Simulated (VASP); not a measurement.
Write the native input for VASP 6.6.1 that does the following.

```yaml
Task: single point
Functional: r2SCAN
Potentials_or_basis: VASP PAW PBE potentials, release 64 (Hf_pv, Sc_sv)
Cutoff: 550 eV
k_mesh: 8 × 8 × 5
Occupations: fermi-dirac, width 0.1 eV
Spin: no spin polarisation
Dipole_correction: no
Further_INCAR_settings: ALGO = Normal; EDIFF = 1e-06; NBANDS = 56
```

Crystal: Hf2Sc.

```xyz
9
Lattice="5.2549 0.0000 0.0000 -2.6274 4.5509 0.0000 0.0000 0.0000 7.2224" Properties=species:S:1:pos:R:3 pbc="T T T"
Hf    0.0000    1.5200    0.0000
Hf    3.9385    0.7600    4.8150
Hf    1.3111    3.7909    2.4075
Hf    2.6274    3.0309    0.0000
Hf   -1.3111    3.7909    4.8150
Hf    1.3163    0.7600    2.4075
Sc    2.6274    0.0000    0.0000
Sc    1.3137    2.2754    4.8150
Sc   -1.3137    2.2754    2.4075
```

One way to write it, as run:

POSCAR

```
Hf2Sc
1.0
    5.2548670000      0.0000000000      0.0000000000
   -2.6274340000      4.5508530000      0.0000000000
    0.0000000000      0.0000000000      7.2224280000
Hf Sc
6 3
Direct
    0.1670000000      0.3340000000      0.0000000000
    0.8330000000      0.1670000000      0.6666700000
    0.6660000000      0.8330000000      0.3333300000
    0.8330000000      0.6660000000      0.0000000000
    0.1670000000      0.8330000000      0.6666700000
    0.3340000000      0.1670000000      0.3333300000
    0.5000000000      0.0000000000      0.0000000000
    0.5000000000      0.5000000000      0.6666700000
    0.0000000000      0.5000000000      0.3333300000
```

INCAR.step1

```
ALGO = Normal
EDIFF = 1E-5
ENCUT = 550
GGA = PE
GGA_COMPAT = F
ISMEAR = -1
LASPH = T
LCHARG = F
LREAL = F
LWAVE = T
NBANDS = 56
NELM = 120
PREC = Accurate
SIGMA = 0.1
```

INCAR.step2

```
ALGO = Normal
EDIFF = 1E-6
ENCUT = 550
GGA_COMPAT = F
ISIF = 2
ISMEAR = -1
ISTART = 1
LASPH = T
LCHARG = F
LMIXTAU = T
LREAL = F
LWAVE = F
METAGGA = R2SCAN
NBANDS = 56
NELM = 120
PREC = Accurate
SIGMA = 0.1
```

KPOINTS

```
k-points
0
Gamma
  8 8 5
```

Potentials or basis: VASP PAW PBE potentials, release 64 (Hf_pv, Sc_sv).

Launch:

```bash
$ cat potpaw_PBE.64/Hf_pv/POTCAR potpaw_PBE.64/Sc_sv/POTCAR > POTCAR
$ cp INCAR.step1 INCAR
$ mpirun -np 1 vasp_std > vasp.out
$ cp INCAR.step2 INCAR
$ mpirun -np 1 vasp_std > vasp.out
```

It gave:

```json
{
  "Pressure": "18.1 GPa",
  "Largest force": "0.204 eV/Å",
  "Band gap on the k mesh": "zero (an odd number of electrons rules out a gap without spin polarisation)"
}
```

Caveat: the cell stands under pressure; the PAW data sets were made with another functional, which shifts forces and pressure a little; spin-orbit coupling is left out, which moves the levels of the heavy elements.

It took 56 min on 1 thread of Oxide Virtual Turin-like Processor, with other jobs on the host, peak memory 0.63 GiB.
